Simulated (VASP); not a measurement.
# Zn (I4_1/amd) in VASP: relaxation of cell and atoms with PBE

Aim: the relaxation of cell and atoms of Zn with PBE.

Program: VASP 6.6.1. These are calculated values, not measurements. Logs are shortened: lines on timing, memory, paths and dates and some standing lists are left out, and cuts for length are marked.

**1. The cell of the first run**

It takes space group I4_1/amd (No. 141, tetragonal). Conventional cell: a = 5.012 Å, b = 5.012 Å, c = 2.494 Å, α = 90.00°, β = 90.00°, γ = 90.00°. Within 3.3 Å of Zn (site symmetry -4m2) lie 10 Zn at 2.49 to 3.13 Å.

**2. Relaxation of cell and atoms, PBE, target pressure 6.7 GPa, at which the enthalpy is minimised**

Input file INCAR:

```
SYSTEM = Zn
ALGO = Normal
EDIFF = 1E-7
EDIFFG = -0.005
ENCUT = 600
GGA = PE
IBRION = 2
ISIF = 3
ISMEAR = -1
LASPH = .TRUE.
LCHARG = .FALSE.
LREAL = .FALSE.
LWAVE = .FALSE.
NELM = 80
NSW = 32
PREC = Accurate
PSTRESS = 67.0
SIGMA = 0.1
```

Input file KPOINTS:

```
k-points
0
G
  17 17 17
  0 0 0
```

Input file POSCAR:

```
Zn
1.0
   -2.5058055098      2.5058055098      1.2469907518
    2.5058055098     -2.5058055098      1.2469907518
    2.5058055098      2.5058055098     -1.2469907518
Zn
2
Direct
   -0.3750000000     -0.1250000000     -0.2500000000
    0.3750000000      0.1250000000      0.2500000000
```

Potentials or basis: VASP PAW PBE potentials, release 64 (Zn).

Command:

```sh
$ cat potpaw_PBE.64/Zn/POTCAR > POTCAR
$ mpirun -np 1 vasp_std > vasp.out
```

OUTCAR:

```text
SYSTEM = Zn
   EDIFF = 1E-7
   EDIFFG = -0.005
   ENCUT = 600
   GGA = PE
   IBRION = 2
   ISIF = 3
   ISMEAR = -1
   LASPH = .TRUE.
   LREAL = .FALSE.
   NELM = 80
   NSW = 32
   PREC = Accurate
   PSTRESS = 67.0

 ion  position               nearest neighbor table
   1  0.625  0.875  0.750-   2 2.58   2 2.58   2 2.58   2 2.58
   2  0.375  0.125  0.250-   1 2.58   1 2.58   1 2.58   1 2.58

  LATTYP: Found a body centered tetragonal cell.
 ALAT       =     5.0116110196
 C/A-ratio  =     0.4976406776

  Lattice vectors:

 A1 = (  -2.5058055098,   2.5058055098,   1.2469907518)
 A2 = (   2.5058055098,  -2.5058055098,   1.2469907518)
 A3 = (   2.5058055098,   2.5058055098,  -1.2469907518)

Analysis of symmetry for initial positions (statically):
=====================================================================
 Subroutine PRICEL returns:
 Original cell was already a primitive cell.

 Routine SETGRP: Setting up the symmetry group for a
 body centered tetragonal supercell.

 Subroutine GETGRP returns: Found 16 space group operations
 (whereof  4 operations were pure point group operations)
 out of a pool of 16 trial point group operations.

The static configuration has the point symmetry C_2h.
 The point group associated with its full space group is D_4h.

Analysis of symmetry for dynamics (positions and initial velocities):
=====================================================================
 Subroutine PRICEL returns:
 Original cell was already a primitive cell.

 Routine SETGRP: Setting up the symmetry group for a
 body centered tetragonal supercell.

 Subroutine GETGRP returns: Found 16 space group operations
 (whereof  4 operations were pure point group operations)
 out of a pool of 16 trial point group operations.

The dynamic configuration has the point symmetry C_2h.
 The point group associated with its full space group is D_4h.

 Subroutine INISYM returns: Found 16 space group operations
 (whereof  4 operations are pure point group operations),
 and found     1 'primitive' translations

----------------------------------------------------------------------------------------

                                     Primitive cell

  volume of cell :      31.3197

  direct lattice vectors                    reciprocal lattice vectors
[... 87 lines left out ...]
   EDIFF  = 0.1E-06   stopping-criterion for ELM
   LREAL  =      F    real-space projection
   EDIFFG = -.5E-02   stopping-criterion for IOM
   NSW    =     32    number of steps for IOM
   IBRION =      2    ionic relax: 0-MD 1-quasi-New 2-CG
   NFREE  =      1    steps in history (QN), initial steepest desc. (CG)
   ISIF   =      3    stress and relaxation
   ISYM   =      2    0-nonsym 1-usesym 2-fastsym
   POTIM  = 0.5000    time-step for ionic-motion
   TEBEG  =    0.0;   TEEND  =   0.0 temperature during run
   PSTRESS=   67.0 pullay stress
   NELECT =      24.0000    total number of electrons
   NUPDOWN=      -1.0000    fix difference up-down
   EMIN   =  10.00;   EMAX   =-10.00  energy-range for DOS
   EFERMI =   0.00;   METHOD = LEGACY
   ISMEAR =    -1;   SIGMA  =   0.10  broadening in eV -4-tet -1-fermi 0-gaus
   EFERMI_NEDOS =   21; number of points for ismear=-14 and -15
   IALGO  =     38    algorithm
   IMIX   =      4    mixing-type and parameters
     AMIX     =   0.40;   BMIX     =  1.00
     AMIX_MAG =   1.60;   BMIX_MAG =  1.00
  volume/ion in A,a.u.               =      15.66       105.68
  Fermi-wavevector in a.u.,A,eV,Ry     =   1.498095  2.830988 30.535388  2.244288
  Thomas-Fermi vector in A             =   2.609898
   LORBIT       =      0    0 simple, 1 ext, 2 COOP (PROOUT), +10 PAW based schemes
   GGA     = PE    functional components
   LHFCALC =     F    Hartree Fock is set to
   AEXX    =    0.0000 exact exchange contribution
   IVDW    =     0    specifies the selected vdW correction
   LEPSILON=     F    determine dielectric tensor
   LRPA    =     F    only Hartree local field effects (RPA)
 conjugate gradient relaxation of ions
 non-spin polarized calculation
  energy-cutoff  :      600.00
  volume of cell :       31.32
 maximum number of plane-waves:      1062
 NGX is ok and might be reduce to    30

--------------------------------------- Ionic step        1  -------------------------------------------

 number of electron      24.0000013 magnetization

 Free energy of the ion-electron system (eV)
  ---------------------------------------------------
  ext. energy  EPLUGINS =         0.00000000
  ---------------------------------------------------
  free energy    TOTEN  =        -1.79441771 eV

  energy without entropy =       -1.77211277  energy(sigma->0) =       -1.78326524

------------------------ aborting loop because EDIFF is reached ----------------------------------------

  FORCE on cell =-STRESS in cart. coord.  units (eV):
  Direction    XX          YY          ZZ          XY          YZ          ZX
  --------------------------------------------------------------------------------------
  -------------------------------------------------------------------------------------
  Total        1.3519486      1.3519486      1.3876363      0.0000000      0.0000000      0.0000000
  in kB       69.1596537     69.1596537     70.9852773      0.0000000      0.0000000      0.0000000
  external PRESSURE =       2.7681949 kB  Pullay stress =      67.0000000 kB
[... 139 lines left out ...]
--------------------------------------- Ionic step        5  -------------------------------------------

 number of electron      24.0000012 magnetization

 Free energy of the ion-electron system (eV)
  ---------------------------------------------------
  ext. energy  EPLUGINS =         0.00000000
  ---------------------------------------------------
  free energy    TOTEN  =        -1.79864288 eV

  energy without entropy =       -1.77626547  energy(sigma->0) =       -1.78745417

 E-fermi :   2.7963     XC(G=0): -11.3364

 val. band max:        2.7955752352   @ k =  -0.1765   0.3529   0.1176
 cond. band min:       2.7990520701   @ k =  -0.0588   0.1765   0.0588
 fundamental gap:      0.0034768349
 Fermi energy:         2.7962760547

 k-point     1 :       0.0000    0.0000    0.0000
  band No.  band energies     occupation
      1      -7.2846      2.00000
      2      -5.4686      2.00000
      3      -5.4370      2.00000
      4      -5.4105      2.00000
      5      -5.3018      2.00000
      6      -4.3296      2.00000
[... 433 lines left out ...]
      3      -5.4237      2.00000
      4      -5.3572      2.00000
      5      -5.2764      2.00000
      6      -4.3855      2.00000
[... 8 lines left out ...]
     15       9.7632      0.00000
     16      14.7777      0.00000

 [... further k-points ...]
[... 5 lines left out ...]
  --------------------------------------------------------------------------------------
  -------------------------------------------------------------------------------------
  Total        1.3100565      1.3100565      1.3105564      0.0000000      0.0000000     -0.0000000
  in kB       66.8067886     66.8067886     66.8322787      0.0000000      0.0000000     -0.0000000
  external PRESSURE =      -0.1847147 kB  Pullay stress =      67.0000000 kB
[... 21 lines left out ...]
  energy  without entropy=       -1.7762654669  energy(sigma->0) =       -1.78745417

  enthalpy is  TOTEN    =        -0.4847975388 eV   P V=        1.3138453407

 reached required accuracy - stopping structural energy minimisation
```

CONTCAR:

```text
Zn
   1.00000000000000
    -2.5061373944045999    2.5061373944045999    1.2505765482289364
     2.5061373944045999   -2.5061373944045999    1.2505765482289364
     2.5061373944045999    2.5061373944045999   -1.2505765482289364
  Zn
     2
Direct
     0.6250000000000000    0.8750000000000000    0.7500000000000000
     0.3750000000000000    0.1250000000000000    0.2500000000000000

  0.00000000E+00  0.00000000E+00  0.00000000E+00
  0.00000000E+00  0.00000000E+00  0.00000000E+00
```

Wall time 17 min (1 thread of AMD EPYC (Zen 3), shared host); peak memory 0.31 GiB.

Results:

* Free energy: -1.7986 eV
* Relaxed volume: 15.71 Å³/atom
* Relaxed cell: a = 3.758 Å, b = 3.758 Å, c = 3.758 Å, α = 96.36°, β = 96.36°, γ = 141.13°
* Space group after relaxing (to 0.1 Å): I4_1/amd (No. 141)
* Energy change on relaxing (the run minimises the enthalpy): -2.1 meV/atom
* Ionic steps: 5
* Pressure after relaxing: 6.7 GPa
* Band gap on the k mesh: zero (bands 12 and 13 overlap by 7.40 eV)

The path:
| step | energy change (eV) | largest force (eV/Å) | pressure (GPa) | volume (Å³) |
| --- | --- | --- | --- | --- |
| 1 | 0.0000 | 0.0000 | 6.98 | 31.32 |
| 2 | -0.0052 | 0.0000 | 6.65 | 31.44 |
| 3 | -0.0046 | 0.0000 | 6.68 | 31.43 |
| 4 | -0.0045 | 0.0000 | 6.76 | 31.42 |
| 5 | -0.0042 | 0.0000 | 6.68 | 31.42 |

Final structure:
```
Zn
1.0
    -2.50614    2.50614    1.25058
     2.50614   -2.50614    1.25058
     2.50614    2.50614   -1.25058
Zn
2
Direct
  0.62500 0.87500 0.75000
  0.37500 0.12500 0.25000
```

Caveat: the cell is relaxed towards a set pressure, so the run minimises the enthalpy, not the energy.
